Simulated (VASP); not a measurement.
Li2O: single point with PBE

Crystal: Li2O.

```xyz
18
Lattice="4.6190 2.3095 -2.3095 2.3095 4.6190 2.3095 4.6190 -2.3095 2.3095" Properties=species:S:1:pos:R:3 pbc="T T T"
Li    5.7640    1.1881    1.1821
Li    8.1279    3.4882    1.1774
Li    5.6985    3.4390   -1.2449
Li    3.4153    3.4680    1.1359
Li    3.4660    1.2405   -1.1298
Li    5.8126    3.4408    3.4058
Li    8.0957    3.4556    3.4273
Li    8.0746    1.2095    1.1445
Li    5.7854    1.1373   -1.1265
Li    3.3708    1.0744    1.1743
Li    5.7396    3.4216    1.1246
Li    5.8224    1.0808    3.5173
O     4.6317   -0.0096    0.0024
O     6.9150    2.3096   -0.0066
O     0.0295    0.0277    0.0368
O     2.3474    2.2925   -0.0281
O     4.5989    4.6373   -0.0042
O     4.6212    2.3205    2.3389
```

This cell differs from its parent crystal: dynamics (nve) at 200 K, volume x 1.0, from the last frame before.

```yaml
Program: VASP 6.6.1
Task: single point
Functional: PBE
Potentials_or_basis: VASP PAW PBE potentials, release 64 (Li_sv, O)
Cutoff: 520 eV
k_mesh: 2 × 2 × 2, shifted
Occupations: fermi-dirac, width 0.02 eV
Spin: no spin polarisation
Dipole_correction: no
Further_INCAR_settings: LREAL = Auto; ALGO = Normal; EDIFF = 1e-06; NBANDS = 51
```

```
Largest force          : 0.714 eV/Å
Band gap on the k mesh : 5.72 eV
```

Forces in eV/Å, atoms in the order of the input:
```
Li  -0.121 -0.230 -0.054
Li  -0.214  0.056 -0.176
Li   0.373  0.134  0.457
Li   0.395 -0.107  0.159
Li   0.163 -0.402 -0.011
Li  -0.141 -0.062  0.227
Li   0.046  0.133  0.087
Li  -0.102 -0.091 -0.090
Li   0.040  0.038 -0.045
Li   0.391  0.322 -0.076
Li   0.131  0.394 -0.055
Li  -0.224  0.265 -0.105
O   -0.122  0.040  0.031
O   -0.040 -0.056  0.102
O   -0.342 -0.340 -0.526
O   -0.436  0.262  0.321
O    0.160 -0.163 -0.056
O    0.043 -0.193 -0.188
```

Levels at points of the mesh, in eV from the valence-band top:
```csv
k point,band 32,band 33,band 34,band 35,band 36,band 37,band 38,band 39,band 40,band 41
"(0.25, 0.25, 0.25)",-0.59,-0.51,-0.41,-0.15,-0.03,5.94,6.08,6.96,7.04,8.16
```

It took 2.7 min on 1 thread of Intel Xeon 8259CL, with other jobs on the host, peak memory 0.26 GiB.

Caveat: the k points lie up to 0.67 Å⁻¹ apart; the atoms stand as in a frame of molecular dynamics; a shifted mesh leaves out Γ, where band edges can lie. A k mesh can miss the band edges.
